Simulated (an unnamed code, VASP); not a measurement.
OsIBr: VASP beside the unnamed code

Contents of INCAR:

```
ALGO = Normal
DIPOL = 0.5 0.5 0.291
EDIFF = 1E-6
ENCUT = 520
IDIPOL = 3
ISIF = 2
ISMEAR = 0
LASPH = True
LCHARG = False
LDIPOL = True
LREAL = False
LWAVE = False
NBANDS = 18
NELM = 60
PREC = Accurate
SIGMA = 0.01
```

The input KPOINTS:

```
k-points
0
Gamma
  12 12 1
```

File POSCAR:

```
OsIBr
1.0
    3.7533212190      0.0000000000      0.0000000000
   -1.8766606095      3.2504715242      0.0000000000
    0.0000000000      0.0000000000     30.9119133568
Os Br I
1 1 1
Direct
    0.3333333333      0.6666666667      0.2845175089
    0.6666666667      0.3333333333      0.3468768943
    0.6666666667      0.3333333333      0.2420552500
```

Input for the unnamed code:

```yaml
crystal:
  lattice:
    - [3.753321219, 0.0, 0.0]
    - [-1.8766606095, 3.2504715242, 0.0]
    - [0.0, 0.0, 30.9119133568]
  atoms:
    - { symbol: Os, position: [0.3333333333, 0.6666666667, 0.2845175089] }
    - { symbol: Br, position: [0.6666666667, 0.3333333333, 0.3468768943] }
    - { symbol: I, position: [0.6666666667, 0.3333333333, 0.24205525] }
  periodic: [true, true, false]
kpoints:
  mp_grid: { grid: [12, 12, 1] }
  band_path:
    path:
      - [0.0, 0.0, 0.0]
      - [0.5, 0.0, 0.0]
      - [0.3333333333, 0.3333333333, 0.0]
      - [0.0, 0.5, 0.0]
    npoints: 1
hamiltonian:
  xc: lda
scf:
  occupations: { method: fixed }
  n_extra_bands: 4
output:
  forces: true
  stress: true
  eigenvalues: true
```

Alike in both runs: task single point; functional LDA; k mesh 12 × 12 × 1; no spin polarisation.

|  | VASP | unnamed code |
| --- | --- | --- |
| version | VASP 6.6.1 | unnamed code |
| potentials or method | VASP PAW LDA potentials, release 64 (Os, Br, I) | plane waves, PAW |
| plane-wave cutoff (eV) | 520 | 420 |
| occupations | gaussian, width 0.01 eV | fixed |
| valence electrons in the cell | 22 | 40 |

```tsv
	VASP	unnamed code	unnamed code less VASP
gap on the k mesh at the Fermi level (eV)	0.51	0.51	-0.005
rms of the force components (eV/Å)	0.256	0.260	+0.0040
```

LDA's correlation is that of Perdew and Zunger in VASP and of Perdew and Wang (1992) in the unnamed code. Atom by atom the forces differ by 0.008 eV/Å (rms over components). VASP's potentials hold 22 valence electrons a cell and the unnamed code's 40, so a difference there can come from the potentials and not from the codes.

Spin-orbit coupling is off throughout.

How long it took:

- unnamed code: 6.9 s of wall time on 4 threads of an Arm Neoverse V1, started by `dft run input.yaml --threads 4 --pin off --max-ram 5529MiB --backend cpu --events-out ev --progress --plain --runs-dir out`.

Each run was timed once on a host shared with other jobs, which can slow it. A run may also have computed things that aren't shown. The unnamed code was a development build. These times show the scale of the cost.
